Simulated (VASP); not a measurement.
# MoS2 in VASP: a series of runs, part 2 of 2

VASP 6.6.1.

## (3) Single point, PBEsol

This run uses another cell than the first one.

Input file INCAR:

```
  PREC = Accurate
  ENCUT = 500
  EDIFF = 1E-6
  ISMEAR = -1
  SIGMA = 0.05
  LREAL = False
  LASPH = True
  NELM = 120
  ALGO = Normal
  ISIF = 2
  LWAVE = False
  LCHARG = False
  GGA = PS
  NBANDS = 20
  GGA_COMPAT = False
```

Input file KPOINTS:

```
Automatic mesh
0
Gamma
  10 10 2
```

Input file POSCAR:

```
MoS2
1.0
    3.1841260000      0.0000000000      0.0000000000
   -1.5920630000      2.7575340000      0.0000000000
    0.0000000000      0.0000000000     17.3346000000
Mo S
1 2
Direct
    0.0000000000      0.0000000000      0.0000000000
    0.3333333333      0.6666666667      0.0894930000
    0.3333333333      0.6666666667      0.9105070000
```

Potentials or basis: VASP PAW PBE potentials, release 64 (Mo_sv, S).

Command:

```console
$ cat potpaw_PBE.64/Mo_sv/POTCAR potpaw_PBE.64/S/POTCAR > POTCAR
$ mpirun -np 1 vasp_std > vasp.out
```

OUTCAR:

```text
PREC = Accurate
   ENCUT = 500
   EDIFF = 1E-6
   ISMEAR = -1
   LREAL = False
   LASPH = True
   NELM = 120
   ISIF = 2
   GGA = PS

 ion  position               nearest neighbor table
   1  0.000  0.000  0.000-   2 2.41   3 2.41   2 2.41   3 2.41   2 2.41   3 2.41
   2  0.333  0.667  0.089-   1 2.41   1 2.41   1 2.41
   3  0.333  0.667  0.911-   1 2.41   1 2.41   1 2.41

  LATTYP: Found a hexagonal cell.
 ALAT       =     3.1841260000
 C/A-ratio  =     5.4440684822

  Lattice vectors:

 A1 = (   3.1841260000,   0.0000000000,   0.0000000000)
 A2 = (  -1.5920630000,   2.7575340000,   0.0000000000)
 A3 = (   0.0000000000,   0.0000000000,  17.3346000000)

Analysis of symmetry for initial positions (statically):
=====================================================================
 Subroutine PRICEL returns:
 Original cell was already a primitive cell.

 Routine SETGRP: Setting up the symmetry group for a
 hexagonal supercell.

 Subroutine GETGRP returns: Found 12 space group operations
 (whereof 12 operations were pure point group operations)
 out of a pool of 24 trial point group operations.

The static configuration has the point symmetry D_3h.

Analysis of symmetry for dynamics (positions and initial velocities):
=====================================================================
 Subroutine PRICEL returns:
 Original cell was already a primitive cell.

 Routine SETGRP: Setting up the symmetry group for a
 hexagonal supercell.

 Subroutine GETGRP returns: Found 12 space group operations
 (whereof 12 operations were pure point group operations)
 out of a pool of 24 trial point group operations.

The dynamic configuration has the point symmetry D_3h.

 Subroutine INISYM returns: Found 12 space group operations
 (whereof 12 operations are pure point group operations),
 and found     1 'primitive' translations

----------------------------------------------------------------------------------------

                                     Primitive cell

  volume of cell :     152.2036

  direct lattice vectors                    reciprocal lattice vectors
     3.184126000  0.000000000  0.000000000     0.314057924  0.181321427  0.000000000
    -1.592063000  2.757534000  0.000000000     0.000000000  0.362642854  0.000000000
     0.000000000  0.000000000 17.334600000     0.000000000  0.000000000  0.057688092

  length of vectors
     3.184126000  3.184125996 17.334600000     0.362642854  0.362642854  0.057688092

  position of ions in fractional coordinates (direct lattice)
     0.000000000  0.000000000  0.000000000
     0.333333333  0.666666667  0.089493000
     0.333333333  0.666666667  0.910507000

  ion indices of the primitive-cell ions
   primitive index   ion index
                 1           1
                 2           2
                 3           3

----------------------------------------------------------------------------------------

 KPOINTS: Automatic mesh

Automatic generation of k-mesh.
 Grid dimensions read from file:
 generate k-points for:   10   10    2

 Generating k-lattice:

  Cartesian coordinates                     Fractional coordinates (reciprocal lattice)
     0.031405792  0.018132143  0.000000000     0.100000000 -0.000000000  0.000000000
     0.000000000  0.036264285  0.000000000     0.000000000  0.100000000  0.000000000
     0.000000000  0.000000000  0.028844046     0.000000000  0.000000000  0.500000000

  Length of vectors
     0.036264285  0.036264285  0.028844046

  Shift w.r.t. Gamma in fractional coordinates (k-lattice)
     0.000000000  0.000000000  0.000000000

 Subroutine IBZKPT returns following result:
 ===========================================

 Found     28 irreducible k-points:

 Following reciprocal coordinates:
            Coordinates               Weight
  0.000000  0.000000  0.000000      1.000000
  0.100000  0.000000  0.000000      6.000000
  0.200000  0.000000  0.000000      6.000000
  0.300000  0.000000  0.000000      6.000000
  0.400000 -0.000000  0.000000      6.000000
  0.500000  0.000000  0.000000      3.000000
[... 16 lines left out ...]
  0.300000  0.100000  0.500000     12.000000
  0.400000  0.100000  0.500000     12.000000
 [... further k-points ...]
   k-points           NKPTS =     28   k-points in BZ     NKDIM =     28   number of bands    NBANDS=     20
   number of dos      NEDOS =    301   number of ions     NIONS =      3
   total plane-waves  NPLWV =  72576
   dimension x,y,z NGX =    24 NGY =   24 NGZ =  126
   dimension x,y,z NGXF=    48 NGYF=   48 NGZF=  252
   ions per type =               1   2
   NGX,Y,Z   is equivalent  to a cutoff of  12.53, 12.53, 12.08 a.u.
   NGXF,Y,Z  is equivalent  to a cutoff of  25.06, 25.06, 24.17 a.u.
 SYSTEM =  unknown system
   PREC   = accura    normal or accurate (medium, high low for compatibility)
   ISTART =      0    job   : 0-new  1-cont  2-samecut
   ICHARG =      2    charge: 1-file 2-atom 10-const
   ISPIN  =      1    spin polarized calculation?
   LNONCOLLINEAR =      F non collinear calculations
   LSORBIT =      F    spin-orbit coupling
   LASPH  =      T    aspherical Exc in radial PAW
   ENCUT  =  500.0 eV  36.75 Ry    6.06 a.u.   5.81  5.81 31.60*2*pi/ulx,y,z
   NELM   =    120;   NELMIN=  2; NELMDL= -5     # of ELM steps
   EDIFF  = 0.1E-05   stopping-criterion for ELM
   LREAL  =      F    real-space projection
   EDIFFG = 0.1E-04   stopping-criterion for IOM
   NSW    =      0    number of steps for IOM
   IBRION =     -1    ionic relax: 0-MD 1-quasi-New 2-CG
   NFREE  =      0    steps in history (QN), initial steepest desc. (CG)
   ISIF   =      2    stress and relaxation
   ISYM   =      2    0-nonsym 1-usesym 2-fastsym
   POTIM  = 0.5000    time-step for ionic-motion
   TEBEG  =    0.0;   TEEND  =   0.0 temperature during run
   PSTRESS=    0.0 pullay stress
   NELECT =      26.0000    total number of electrons
   NUPDOWN=      -1.0000    fix difference up-down
   EMIN   =  10.00;   EMAX   =-10.00  energy-range for DOS
   EFERMI =   0.00;   METHOD = LEGACY
   ISMEAR =    -1;   SIGMA  =   0.05  broadening in eV -4-tet -1-fermi 0-gaus
   EFERMI_NEDOS =   21; number of points for ismear=-14 and -15
   IALGO  =     38    algorithm
   IMIX   =      4    mixing-type and parameters
     AMIX     =   0.40;   BMIX     =  1.00
     AMIX_MAG =   1.60;   BMIX_MAG =  1.00
  volume/ion in A,a.u.               =      50.73       342.37
  Fermi-wavevector in a.u.,A,eV,Ry     =   0.908359  1.716550 11.226391  0.825116
  Thomas-Fermi vector in A             =   2.032276
   LORBIT       =      0    0 simple, 1 ext, 2 COOP (PROOUT), +10 PAW based schemes
   GGA     = PS    functional components
   LHFCALC =     F    Hartree Fock is set to
   AEXX    =    0.0000 exact exchange contribution
   IVDW    =     0    specifies the selected vdW correction
   LEPSILON=     F    determine dielectric tensor
   LRPA    =     F    only Hartree local field effects (RPA)
 non-spin polarized calculation
  energy-cutoff  :      500.00
  volume of cell :      152.20
 maximum number of plane-waves:      3900
 NGX is ok and might be reduce to    24

 number of electron      25.9999998 magnetization

 Free energy of the ion-electron system (eV)
  ---------------------------------------------------
  ext. energy  EPLUGINS =         0.00000000
  ---------------------------------------------------
  free energy    TOTEN  =       -23.40685592 eV

  energy without entropy =      -23.40685591  energy(sigma->0) =      -23.40685591

 E-fermi :  -0.6029     XC(G=0):  -4.4105

 val. band max:       -1.4476914144   @ k =   0.0000   0.0000   0.5000
 cond. band min:       0.2947283326   @ k =   0.3000   0.3000   0.0000
 fundamental gap:      1.7424197470
 Fermi energy:        -0.6028900183

 k-point     1 :       0.0000    0.0000    0.0000
  band No.  band energies     occupation
      1     -62.2428      2.00000
      2     -36.4220      2.00000
      3     -36.2115      2.00000
      4     -36.2115      2.00000
      5     -15.5792      2.00000
      6     -14.2238      2.00000
[... 12 lines left out ...]
     19       4.3216      0.00000
     20       4.6585      0.00000
[... 507 lines left out ...]
 k-point    24 :       0.4000    0.1000    0.5000
  band No.  band energies     occupation
      1     -62.2049      2.00000
      2     -36.5684      2.00000
      3     -36.3460      2.00000
      4     -36.3188      2.00000
      5     -13.6982      2.00000
      6     -13.4827      2.00000
[... 12 lines left out ...]
     19       6.9422      0.00000
     20       7.0645      0.00000

 [... further k-points ...]

------------------------ aborting loop because EDIFF is reached ----------------------------------------

  FORCE on cell =-STRESS in cart. coord.  units (eV):
  Direction    XX          YY          ZZ          XY          YZ          ZX
  --------------------------------------------------------------------------------------
  -------------------------------------------------------------------------------------
  Total       -1.4140215     -1.4140215     -0.4764183      0.0000000      0.0000000      0.0000000
  in kB      -14.8847540    -14.8847540     -5.0150365      0.0000000      0.0000000      0.0000000
  external PRESSURE =     -11.5948482 kB  Pullay stress =       0.0000000 kB

 VOLUME and BASIS-vectors are now :
 -----------------------------------------------------------------------------
  energy-cutoff  :      500.00
  volume of cell :      152.20
      direct lattice vectors                 reciprocal lattice vectors
     3.184126000  0.000000000  0.000000000     0.314057924  0.181321427  0.000000000
    -1.592063000  2.757534000  0.000000000     0.000000000  0.362642854  0.000000000
     0.000000000  0.000000000 17.334600000     0.000000000  0.000000000  0.057688092

 POSITION                                       TOTAL-FORCE (eV/Angst)
 -----------------------------------------------------------------------------------
      0.00000      0.00000      0.00000         0.000000     -0.000000     -0.000000
     -0.00000      1.83836      1.55133        -0.000000      0.000000     -0.146056
     -0.00000      1.83836     15.78327        -0.000000      0.000000      0.146056
 -----------------------------------------------------------------------------------
    total drift:                                0.000000     -0.000000     -0.000000

  FREE ENERGIE OF THE ION-ELECTRON SYSTEM (eV)
  ---------------------------------------------------
  free  energy   TOTEN  =       -23.4068559167 eV

  energy  without entropy=      -23.4068559129  energy(sigma->0) =      -23.40685591
```

It took 2.9 min on 1 thread of Intel Xeon 8481C, shared host; peak memory 0.28 GiB.

What came out:

* Free energy: -23.4069 eV
* Largest force: 0.146 eV/Å
* Band gap on the k mesh: 1.74 eV (least direct gap 1.93 eV)

Forces on the atoms (eV/Å):
```
Mo   0.000  0.000  0.000
S    0.000  0.000 -0.146
S    0.000  0.000  0.146
```

Levels at points of the mesh, in eV from the valence-band top:
| k point | band 10 | band 11 | band 12 | band 13 | band 14 | band 15 | band 16 | band 17 |
| --- | --- | --- | --- | --- | --- | --- | --- | --- |
| (0.00, 0.00, 0.00) | -1.77 | -1.58 | -1.58 | 0.00 | 2.74 | 2.74 | 3.03 | 3.03 |
| (0.50, 0.00, 0.00) | -3.24 | -1.87 | -1.03 | -0.68 | 2.20 | 2.73 | 3.85 | 4.34 |
| (0.00, 0.00, 0.50) | -1.77 | -1.58 | -1.58 | 0.00 | 2.74 | 2.74 | 3.03 | 3.03 |
| (0.50, 0.00, 0.50) | -3.24 | -1.87 | -1.03 | -0.68 | 2.20 | 2.73 | 3.85 | 4.34 |

Caveat: there is no dipole correction, which matters where the two faces differ; the PAW data sets were made with another functional, which shifts forces and pressure a little.
